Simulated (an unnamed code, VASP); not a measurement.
CsCl: VASP beside the unnamed code

```
CELL_PARAMETERS angstrom
0.00000 3.39218 3.39218
3.39218 0.00000 3.39218
3.39218 3.39218 0.00000
ATOMIC_POSITIONS crystal
Cs 0.00000 0.00000 0.00000
Cl 0.50000 0.50000 0.50000
```

Alike in both runs: task single point; functional PBE; k mesh 6 × 6 × 6; occupations gaussian, width 0.1 eV; no spin polarisation.

|  | VASP | unnamed code |
| --- | --- | --- |
| version | VASP 6.6.1 | unnamed code |
| potentials or method | VASP PAW PBE potentials, release 64 (Cs_sv, Cl), cutoff 500 eV | scalar-relativistic, plane waves, PAW |
| valence electrons in the cell | 16 | 16 |

The unnamed code gave:

- gap on the k mesh at the Fermi level (eV): 5.15
- least direct gap on the mesh (eV): 5.26
- pressure (GPa): 2.1

Question: Which values does VASP return?

Answer: gap on the k mesh at the Fermi level (eV): 5.14; least direct gap on the mesh (eV): 5.25; pressure (GPa): 2.2.

With one functional, cell and mesh, what is left measures potentials, basis and numerics.

Spin-orbit coupling is off throughout.
